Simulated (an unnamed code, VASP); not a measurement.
One calculation of Y2Be2Pb, two programs

```
Y Be Pb
1.0
     4.21933    0.00000    0.00000
     0.00000    4.21933    0.00000
     0.00000    0.00000    5.72339
Y Be Pb
2 2 1
Direct
  0.00000 0.50000 0.50000
  0.50000 0.00000 0.50000
  0.50000 0.50000 0.24000
  0.50000 0.50000 0.76000
  0.00000 0.00000 0.00000
```

Change from the starting cell: species swapped into the CeMg2Si2 type (P4/mmm, No. 123).

Alike in both runs: task single point; functional PBE; k mesh 4 × 4 × 4; occupations gaussian, width 0.1 eV; no spin polarisation.

```csv
,VASP,unnamed code
version,VASP 6.6.1,unnamed code
potentials or method,"VASP PAW PBE potentials, release 64 (Y_sv, Be, Pb_d)","scalar-relativistic, plane waves, PAW"
plane-wave cutoff (eV),520,420
valence electrons in the cell,40,40
```

```tsv
	VASP	unnamed code	unnamed code less VASP
gap on the k mesh at the Fermi level (eV)	none	none	-
pressure (GPa)	9.5	9.6	+0.06
traceless stress, the component that is largest in VASP (GPa)	-7.28	-7.34	-0.056
rms of the force components (eV/Å)	0.932	0.935	+0.0028
```

Atom by atom the forces differ by 0.003 eV/Å (rms over components). A gap of «none» marks a metal or a gap that the smearing closes.

The k mesh is coarse, so the values compare programs but aren't converged. Neither program's run includes spin-orbit coupling.

Cost of the runs:

- unnamed code: 1.4 s of wall time on 1 thread of an Intel Xeon 6975P-C (Granite Rapids), started by `dft run input.yaml --threads 1 --pin off --max-ram 2560MiB --backend cpu --events-out ev --progress --plain --runs-dir out`.

Each time is that of a single run on a shared host, so it is rough. A run may also have computed things that aren't shown. The unnamed code was a development build.
